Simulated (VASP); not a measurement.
# MgO (P-6m2) in VASP: a series of runs, part 2 of 2

VASP 6.6.1. Earlier steps stand in the parts before.

**4. Single point, HF**

This run uses another cell than the first one, of 9.48 Å³/atom.

Input file POSCAR:

```
MgO
1.0
    2.8870764399      0.0000000000      0.0000000000
   -1.4435382199      2.5002815396      0.0000000000
    0.0000000000      0.0000000000      2.6273764448
Mg O
1 1
Direct
    0.0000000000      0.0000000000      0.0000000000
    0.3333333333      0.6666666667      0.5000000000
```

Input file INCAR.step1:

```
  ALGO = Normal
  EDIFF = 1E-5
  ENCUT = 520
  GGA = PE
  ISIF = 2
  ISMEAR = -1
  LASPH = True
  LCHARG = False
  LREAL = False
  LWAVE = True
  NBANDS = 11
  NELM = 80
  PREC = Accurate
  SIGMA = 0.05
```

Input file INCAR.step2:

```
  AEXX = 1.0
  AGGAC = 0.0
  ALDAC = 0.0
  ALGO = Normal
  EDIFF = 1E-7
  ENCUT = 520
  GGA = PE
  ISIF = 2
  ISMEAR = -1
  ISTART = 1
  LASPH = True
  LCHARG = False
  LHFCALC = True
  LREAL = False
  LWAVE = False
  NBANDS = 11
  NELM = 80
  PREC = Accurate
  PRECFOCK = Normal
  SIGMA = 0.05
```

Input file KPOINTS:

```
k-points
0
Gamma
  5 5 5
```

Potentials or basis: VASP PAW PBE potentials, release 64 (Mg, O).

On the command line:

```
> cat potpaw_PBE.64/Mg/POTCAR potpaw_PBE.64/O/POTCAR > POTCAR
> cp INCAR.step1 INCAR
> mpirun -np 1 vasp_std > vasp.out
> cp INCAR.step2 INCAR
> mpirun -np 1 vasp_std > vasp.out
```

OUTCAR:

```text
AEXX = 1.0
   EDIFF = 1E-7
   ENCUT = 520
   GGA = PE
   ISIF = 2
   ISMEAR = -1
   ISTART = 1
   LASPH = True
   LHFCALC = True
   LREAL = False
   NELM = 80
   PREC = Accurate
   PRECFOCK = Normal

 ion  position               nearest neighbor table
   1  0.000  0.000  0.000-   2 2.12   2 2.12   2 2.12   2 2.12   2 2.12   2 2.12
   2  0.333  0.667  0.500-   1 2.12   1 2.12   1 2.12   1 2.12   1 2.12   1 2.12

  LATTYP: Found a hexagonal cell.
 ALAT       =     2.8870764399
 C/A-ratio  =     0.9100474128

  Lattice vectors:

 A1 = (   2.8870764399,   0.0000000000,   0.0000000000)
 A2 = (  -1.4435382199,   2.5002815396,   0.0000000000)
 A3 = (   0.0000000000,   0.0000000000,   2.6273764448)

Analysis of symmetry for initial positions (statically):
=====================================================================
 Subroutine PRICEL returns:
 Original cell was already a primitive cell.

 Routine SETGRP: Setting up the symmetry group for a
 hexagonal supercell.

 Subroutine GETGRP returns: Found 12 space group operations
 (whereof 12 operations were pure point group operations)
 out of a pool of 24 trial point group operations.

The static configuration has the point symmetry D_3h.

Analysis of symmetry for dynamics (positions and initial velocities):
=====================================================================
 Subroutine PRICEL returns:
 Original cell was already a primitive cell.

 Routine SETGRP: Setting up the symmetry group for a
 hexagonal supercell.

 Subroutine GETGRP returns: Found 12 space group operations
 (whereof 12 operations were pure point group operations)
 out of a pool of 24 trial point group operations.

The dynamic configuration has the point symmetry D_3h.

 Subroutine INISYM returns: Found 12 space group operations
[... 117 lines left out ...]
   NKREDY  =     1    reduce k-point grid by
   NKREDZ  =     1    reduce k-point grid by
   AEXX    =    1.0000 exact exchange contribution
   HFSCREEN=    0.0000 screening length (either q_TF or 0.3 A-1)
   HFSCREENC=   0.0000 screening length for correlation (either q_TF or 0.3 A-1)
   ENCUTFOCK=  -1.0 apply spherical cutoff to Coloumb kernel
   IVDW    =     0    specifies the selected vdW correction
   LEPSILON=     F    determine dielectric tensor
   LRPA    =     F    only Hartree local field effects (RPA)
 non-spin polarized calculation
  energy-cutoff  :      520.00
  volume of cell :       18.97
 maximum number of plane-waves:       532
 NGX is ok and might be reduce to    24

 number of electron       7.9999996 magnetization

 Free energy of the ion-electron system (eV)
  ---------------------------------------------------
  ext. energy  EPLUGINS =         0.00000000
  ---------------------------------------------------
  free energy    TOTEN  =       -20.90024362 eV

  energy without entropy =      -20.90024362  energy(sigma->0) =      -20.90024362

 E-fermi :  -0.4872     XC(G=0):   0.0000

 val. band max:       -1.5953943746   @ k =   0.4000   0.2000   0.0000
 cond. band min:      12.2199227599   @ k =   0.0000   0.0000   0.0000
 fundamental gap:     13.8153171344
 Fermi energy:        -0.4871510807

 k-point     1 :       0.0000    0.0000    0.0000
  band No.  band energies     occupation
      1     -25.3905      2.00000
      2      -2.3387      2.00000
      3      -2.3387      2.00000
      4      -2.1044      2.00000
      5      12.2199      0.00000
      6      21.7200      0.00000
      7      25.7995      0.00000
      8      25.7995      0.00000
      9      30.6912      0.00000
     10      33.0089      0.00000
     11      34.8683      0.00000
[... 183 lines left out ...]
 k-point    15 :       0.4000    0.2000    0.4000
  band No.  band energies     occupation
      1     -23.0811      2.00000
      2      -5.9793      2.00000
      3      -5.7428      2.00000
      4      -3.8828      2.00000
      5      15.5124      0.00000
      6      21.5932      0.00000
      7      23.7037      0.00000
      8      26.1738      0.00000
      9      28.3151      0.00000
     10      33.4470      0.00000
     11      35.5918      0.00000

------------------------ aborting loop because EDIFF is reached ----------------------------------------

  FORCE on cell =-STRESS in cart. coord.  units (eV):
  Direction    XX          YY          ZZ          XY          YZ          ZX
  --------------------------------------------------------------------------------------
  -------------------------------------------------------------------------------------
  Total        0.0659603      0.0659603      0.0914214      0.0000000      0.0000000      0.0000000
  in kB        5.5721599      5.5721599      7.7230548      0.0000000      0.0000000      0.0000000
  external PRESSURE =       6.2891248 kB  Pullay stress =       0.0000000 kB

 VOLUME and BASIS-vectors are now :
 -----------------------------------------------------------------------------
  energy-cutoff  :      520.00
  volume of cell :       18.97
      direct lattice vectors                 reciprocal lattice vectors
     2.887076440  0.000000000  0.000000000     0.346371155  0.199977479  0.000000000
    -1.443538220  2.500281540  0.000000000     0.000000000  0.399954959  0.000000000
     0.000000000  0.000000000  2.627376445     0.000000000  0.000000000  0.380607812

 POSITION                                       TOTAL-FORCE (eV/Angst)
 -----------------------------------------------------------------------------------
      0.00000      0.00000      0.00000        -0.000000      0.000000      0.000000
     -0.00000      1.66685      1.31369         0.000000      0.000000      0.000000
 -----------------------------------------------------------------------------------
    total drift:                                0.000000     -0.000000     -0.000000

  FREE ENERGIE OF THE ION-ELECTRON SYSTEM (eV)
  ---------------------------------------------------
  free  energy   TOTEN  =       -20.9002436197 eV

  energy  without entropy=      -20.9002436197  energy(sigma->0) =      -20.90024362
```

OSZICAR.step1:

```text
N       E                     dE             d eps       ncg     rms          rms(c)
DAV:   1     0.134277580195E+02    0.13428E+02   -0.44871E+03   378   0.643E+02
DAV:   2    -0.124019610012E+02   -0.25830E+02   -0.25206E+02   369   0.136E+02
DAV:   3    -0.129711015849E+02   -0.56914E+00   -0.56864E+00   412   0.172E+01
DAV:   4    -0.129723576113E+02   -0.12560E-02   -0.12560E-02   360   0.944E-01
DAV:   5    -0.129723617711E+02   -0.41598E-05   -0.41599E-05   393   0.529E-02    0.743E+00
DAV:   6    -0.112469251669E+02    0.17254E+01   -0.93610E+00   333   0.168E+01    0.230E+00
DAV:   7    -0.112178401424E+02    0.29085E-01   -0.61704E-02   351   0.225E+00    0.138E+00
DAV:   8    -0.112018872472E+02    0.15953E-01   -0.32211E-02   345   0.197E+00    0.243E-01
DAV:   9    -0.112016205084E+02    0.26674E-03   -0.28490E-04   398   0.121E-01    0.173E-01
DAV:  10    -0.112015866581E+02    0.33850E-04   -0.64309E-04   342   0.192E-01    0.980E-03
DAV:  11    -0.112015874315E+02   -0.77342E-06   -0.93209E-06   262   0.224E-02
   1 F= -.11201587E+02 E0= -.11201587E+02  d E =-.423772E-10
```

It took 4.8 min on 1 thread of AMD EPYC 7R13 (Zen 3), shared host; peak memory 0.11 GiB.

Results:

| Quantity | Value |
| --- | --- |
| Free energy | -20.9002 eV |
| Pressure | 0.6 GPa |
| Band gap on the k mesh | 13.82 eV (least direct gap 14.32 eV) |

Caveat: the k points lie up to 0.50 Å⁻¹ apart; the PAW data sets were made with another functional, which shifts forces and pressure a little. A k mesh can miss the band edges.

**5. Single point, B3LYP**

This run uses another cell than the first one, of 9.78 Å³/atom.

Input file POSCAR:

```
MgO
1.0
    2.9168309616      0.0000000000      0.0000000000
   -1.4584154808      2.5260497112      0.0000000000
    0.0000000000      0.0000000000      2.6555252686
Mg O
1 1
Direct
    0.0000000000      0.0000000000      0.0000000000
    0.3333333333      0.6666666667      0.5000000000
```

Input file INCAR.step1:

```
SYSTEM = MgO
PREC = Accurate
ENCUT = 520
EDIFF = 1E-5
ISMEAR = -1
SIGMA = 0.05
LREAL = .False.
LASPH = .True.
NELM = 100
ALGO = Normal
ISIF = 2
LWAVE = .True.
LCHARG = .False.
GGA = PE
NBANDS = 11
```

Input file INCAR.step2:

```
SYSTEM = MgO
PREC = Accurate
ENCUT = 520
EDIFF = 1E-6
ISMEAR = -1
SIGMA = 0.05
LREAL = .False.
LASPH = .True.
NELM = 100
ALGO = Normal
ISIF = 2
LWAVE = .False.
LCHARG = .False.
GGA = B3
LHFCALC = .True.
AEXX = 0.2
AGGAX = 0.72
AGGAC = 0.81
ALDAC = 0.19
PRECFOCK = Normal
ISTART = 1
NBANDS = 11
```

Input file KPOINTS:

```
Automatic mesh
0
Gamma
  5 5 5
  0 0 0
```

Potentials or basis: VASP PAW PBE potentials, release 64 (Mg, O).

On the command line:

```
> cat potpaw_PBE.64/Mg/POTCAR potpaw_PBE.64/O/POTCAR > POTCAR
> cp INCAR.step1 INCAR
> mpirun -np 1 vasp_std > vasp.out
> cp INCAR.step2 INCAR
> mpirun -np 1 vasp_std > vasp.out
```

OUTCAR:

```text
SYSTEM = MgO
   PREC = Accurate
   ENCUT = 520
   EDIFF = 1E-6
   ISMEAR = -1
   LREAL = .False.
   LASPH = .True.
   NELM = 100
   ISIF = 2
   GGA = B3
   LHFCALC = .True.
   AEXX = 0.2
   PRECFOCK = Normal
   ISTART = 1

 ion  position               nearest neighbor table
   1  0.000  0.000  0.000-   2 2.14   2 2.14   2 2.14   2 2.14   2 2.14   2 2.14
   2  0.333  0.667  0.500-   1 2.14   1 2.14   1 2.14   1 2.14   1 2.14   1 2.14

  LATTYP: Found a hexagonal cell.
 ALAT       =     2.9168309616
 C/A-ratio  =     0.9104145230
[... 397 lines left out ...]

  FORCE on cell =-STRESS in cart. coord.  units (eV):
  Direction    XX          YY          ZZ          XY          YZ          ZX
  --------------------------------------------------------------------------------------
  -------------------------------------------------------------------------------------
  Total       -0.0272104     -0.0272104     -0.0319638      0.0000000      0.0000000      0.0000000
  in kB       -2.2281344     -2.2281344     -2.6173685      0.0000000      0.0000000      0.0000000
  external PRESSURE =      -2.3578791 kB  Pullay stress =       0.0000000 kB

 VOLUME and BASIS-vectors are now :
 -----------------------------------------------------------------------------
  energy-cutoff  :      520.00
  volume of cell :       19.57
      direct lattice vectors                 reciprocal lattice vectors
     2.916830962  0.000000000  0.000000000     0.342837831  0.197937514  0.000000000
    -1.458415481  2.526049711  0.000000000     0.000000000  0.395875028  0.000000000
     0.000000000  0.000000000  2.655525269     0.000000000  0.000000000  0.376573333

 POSITION                                       TOTAL-FORCE (eV/Angst)
 -----------------------------------------------------------------------------------
      0.00000      0.00000      0.00000         0.000000     -0.000000      0.000000
     -0.00000      1.68403      1.32776        -0.000000      0.000000      0.000000
 -----------------------------------------------------------------------------------
    total drift:                               -0.000000      0.000000     -0.000000

  FREE ENERGIE OF THE ION-ELECTRON SYSTEM (eV)
  ---------------------------------------------------
  free  energy   TOTEN  =       -13.0926688602 eV

  energy  without entropy=      -13.0926688601  energy(sigma->0) =      -13.09266886
```

Wall time 2.5 min (1 thread of AMD EPYC 7R13 (Zen 3), shared host); peak memory 0.11 GiB.

What came out:

```yaml
Free_energy: -13.0927 eV
Pressure: -0.2 GPa
Band_gap_on_the_k_mesh: 5.36 eV (least direct gap 5.76 eV)
```

Levels at points of the mesh, in eV from the valence-band top:
| k point | band 1 | band 2 | band 3 | band 4 | band 5 | band 6 | band 7 | band 8 | band 9 |
| --- | --- | --- | --- | --- | --- | --- | --- | --- | --- |
| (0.00, 0.00, 0.00) | -18.69 | -0.63 | -0.63 | -0.40 | 5.36 | 14.35 | 18.01 | 18.01 | 22.69 |

Caveat: the k points lie up to 0.50 Å⁻¹ apart; the PAW data sets were made with another functional, which shifts forces and pressure a little.

**6. Overview**

| level | cell | share of exact exchange | screening parameter | gap on the mesh (eV) | pressure (GPa) |
| --- | --- | --- | --- | --- | --- |
| PBEsol-based global hybrid with 25 % exact exchange | a = 2.880, b = 2.880, c = 2.629 Å, angles 90.0, 90.0, 120.0°, 2 atoms | 0.25 | - | 5.80 | -0.3 |
| PBEsol-based screened hybrid with 25 % exact exchange | a = 2.880, b = 2.880, c = 2.630 Å, angles 90.0, 90.0, 120.0°, 2 atoms | 0.25 | 0.207 1/Å | 5.03 | -0.2 |
| HF | a = 2.887, b = 2.887, c = 2.627 Å, angles 90.0, 90.0, 120.0°, 2 atoms | 1 | - | 13.82 | 0.6 |
| B3LYP | a = 2.917, b = 2.917, c = 2.656 Å, angles 90.0, 90.0, 120.0°, 2 atoms | 0.2 | - | 5.36 | -0.2 |

Alike in all rows: task single point; potentials or basis VASP PAW PBE potentials, release 64 (Mg, O); no spin polarisation; k mesh 5 × 5 × 5; cutoff (eV) 520; smearing fermi-dirac 0.05 eV.

Caveats: all runs use coarse meshes; the PAW data sets were made with another functional, which shifts forces and pressure a little.

Total energies depend on the potentials used, so only differences within one code and one set of settings carry meaning.
